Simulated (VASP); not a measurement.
# MgH16Cl2O8 in VASP: further runs, part 2 of 2

VASP 6.6.1. The steps go on from the part before.

**4. Single point, PBE+D3(BJ)**

The input, INCAR:

```
SYSTEM = MgH16Cl2O8
PREC = Accurate ; ENCUT = 520
EDIFF = 1E-6 ; ISMEAR = -1
SIGMA = 0.05 ; LREAL = .FALSE.
LASPH = .TRUE. ; NELM = 120
ALGO = Normal ; ISIF = 2
LWAVE = .FALSE. ; LCHARG = .FALSE.
GGA = PE ; IVDW = 12
NBANDS = 59 ; GGA_COMPAT = .FALSE.
```

The input, KPOINTS:

```
regular mesh
0
G
  1 1 1
  0 0 0
```

The input, POSCAR:

```
MgH16Cl2O8
1.0
    6.9561890000      0.0000000000      0.0000000000
    0.0000000000      6.9561890000      0.0000000000
    0.0000000000      0.0000000000      6.9561890000
O H Mg Cl
8 16 1 2
Direct
    0.2973035954      0.2445016948      0.6618135304
    0.9126836548      0.0404531849      1.0310530666
    0.5175966323      0.9320908331      0.5795558459
    0.3523049762      0.8577110254      0.2207386832
    0.5682421797      0.5535646027      0.1969612959
    0.9256792764      0.6701801806      0.0859091091
    0.8127870016      0.2369832102      0.3676438349
    0.0948507868      0.5234906642      0.4571612416
    0.3760248607      0.3571208315      0.6406956453
    0.3773905511      0.1325438397      0.6387836788
    0.8178616193      0.0967196262      0.9497298018
    0.8892512840     -0.0962021015      1.0359695517
    0.5016827461      0.8173440946      0.6517793004
    0.6492348037      0.9666787375      0.5568135081
    0.2297809907      0.8776788555      0.1546248959
    0.3440245801      0.8952459457      0.3530093849
    0.5458736098      0.5155121576      0.0667319419
    0.5056073088      0.6863815805      0.2182229379
    0.8186666578      0.5995811787      0.1448206770
    0.9798181159      0.6265355930     -0.0401656712
    0.7125309562      0.3250774239      0.3391943491
    0.8432490837      0.1669017331      0.2437110320
    0.0442196151      0.6428088714      0.5210324216
    0.0814813974      0.5598324025      0.3264718656
    1.0154554455      0.2641963868      0.5741218360
    0.7588350460      0.4047474846      0.7595538304
    0.0494236140      0.9291150657      0.5577048007
```

Potentials or basis: VASP PAW PBE potentials, release 64 (O, H, Mg, Cl).

Launch:

```sh
$ cat potpaw_PBE.64/O/POTCAR potpaw_PBE.64/H/POTCAR potpaw_PBE.64/Mg/POTCAR potpaw_PBE.64/Cl/POTCAR > POTCAR
$ mpirun -np 1 vasp_gam > vasp.out
```

OUTCAR:

```text
SYSTEM = MgH16Cl2O8
   PREC = Accurate
   ENCUT = 520
   EDIFF = 1E-6
   ISMEAR = -1
   LREAL = .FALSE.
   LASPH = .TRUE.
   NELM = 120
   ISIF = 2
   GGA = PE
   IVDW = 12
 IVDW          = 12

 ion  position               nearest neighbor table
   1  0.297  0.245  0.662-   9 0.97  10 0.97  25 2.06
   2  0.913  0.040  0.031-  11 0.95  12 0.97
   3  0.518  0.932  0.580-  13 0.95  14 0.96
   4  0.352  0.858  0.221-  16 0.96  15 0.98
[... 305 lines left out ...]
  -------------------------------------------------------------------------------------
  Total       1.17834     5.37444     2.89702     1.02974     0.40477     1.66614
  in kB       5.60874    25.58171    13.78947     4.90144     1.92665     7.93064
  external pressure =       14.99 kB  Pullay stress =        0.00 kB

 VOLUME and BASIS-vectors are now :
 -----------------------------------------------------------------------------
  energy-cutoff  :      520.00
  volume of cell :      336.60
      direct lattice vectors                 reciprocal lattice vectors
     6.956189000  0.000000000  0.000000000     0.143756876  0.000000000  0.000000000
     0.000000000  6.956189000  0.000000000     0.000000000  0.143756876  0.000000000
     0.000000000  0.000000000  6.956189000     0.000000000  0.000000000  0.143756876

 POSITION                                       TOTAL-FORCE (eV/Angst)
 -----------------------------------------------------------------------------------
      2.06810      1.70080      4.60370        -0.888180      1.041299      0.151452
      6.34880      0.28140      0.21601         0.637252      1.324682      0.924037
      3.60050      6.48380      4.03150        -0.886267      1.213457     -0.604031
      2.45070      5.96640      1.53550         0.243766     -0.071273     -1.376944
      3.95280      3.85070      1.37010         0.475747      0.610723      1.331367
      6.43920      4.66190      0.59760         1.987990      0.697022     -0.467617
[... 19 lines left out ...]
      5.27860      2.81550      5.28360         0.051556     -0.049527      0.279509
      0.34380      6.46310      3.87950        -0.414820     -0.331560      0.289956
 -----------------------------------------------------------------------------------
    total drift:                               -0.000120     -0.000199     -0.001721

  FREE ENERGIE OF THE ION-ELECTRON SYSTEM (eV)
  ---------------------------------------------------
  free  energy   TOTEN  =      -128.5197670937 eV

  energy  without entropy=     -128.5197670937  energy(sigma->0) =     -128.51976709
```

stdout:

```text
POSCAR found type information on POSCAR O H MgCl
 POSCAR found :  4 types and      27 ions
 scaLAPACK will be used
 -----------------------------------------------------------------------------
|                                                                             |
|                                                                             |
|     You have a (more or less) 'large supercell' and for larger cells it     |
|     might be more efficient to use real-space projection operators.         |
|     Therefore, try LREAL= Auto in the INCAR file.                           |
|     Mind: For very accurate calculation, you might also keep the            |
|     reciprocal projection scheme (i.e. LREAL=.FALSE.).                      |
|                                                                             |
 -----------------------------------------------------------------------------

 LDA part: xc-table for (Slater+PW92), standard interpolation
 POSCAR, INCAR and KPOINTS ok, starting setup
 FFT: planning ... GRIDC
 FFT: planning ... GRID_SOFT
 FFT: planning ... GRID
 WAVECAR not read
 entering main loop
```

It took 38 s on 1 thread of Intel Xeon 8481C, shared host; peak memory 0.38 GiB.

Results:

| Item | Value |
| --- | --- |
| Free energy | -128.5198 eV |
| Pressure | 1.5 GPa |
| Largest force | 2.158 eV/Å |
| Dispersion energy per atom | -0.047 eV |

Forces on the atoms (eV/Å):
```
O   -0.888  1.041  0.151
O    0.637  1.325  0.924
O   -0.886  1.213 -0.604
O    0.244 -0.071 -1.377
O    0.476  0.611  1.331
O    1.988  0.697 -0.468
O    0.972 -1.570 -0.793
O   -0.027  0.124  1.750
H    0.381  0.145 -0.024
H    0.560 -0.903 -0.049
H   -0.652  0.571 -0.881
H   -0.170 -1.244  0.277
H    0.436 -0.857  0.592
H    0.741 -0.268  0.073
H    0.166 -0.003  0.464
H   -0.376  0.433  0.874
H   -0.242 -0.116 -0.852
H   -0.066 -1.164 -0.593
H   -0.617 -0.431 -0.772
H   -1.372 -0.386  1.281
H   -1.090  1.238 -0.261
H    0.012 -0.069  0.332
H    0.334 -0.354 -0.087
H   -0.073  0.217 -1.819
Mg  -0.124  0.203 -0.039
Cl   0.052 -0.050  0.280
Cl  -0.415 -0.332  0.290
```

Caveat: the k points lie up to 0.90 Å⁻¹ apart, too coarse for converged energies, forces and pressures.

**5. Overview**

```csv
cell,pressure (GPa),largest force (eV/Å)
"a = 6.960 Å, 27 atoms, atomic positions A",0.4,2.45
"a = 6.956 Å, 27 atoms, atomic positions B",-0.5,1.98
"a = 6.956 Å, 27 atoms, atomic positions C",1.5,2.16
```

Alike in all rows: task single point; level PBE+D3(BJ); potentials or basis VASP PAW PBE potentials, release 64 (O, H, Mg, Cl); no spin polarisation; k mesh 1 × 1 × 1; cutoff (eV) 520; smearing fermi-dirac 0.05 eV.

Caveats: all runs use coarse meshes; the atoms stand as in a frame of molecular dynamics (at least some runs).

Absolute energies hang on the potentials; compare differences alone.
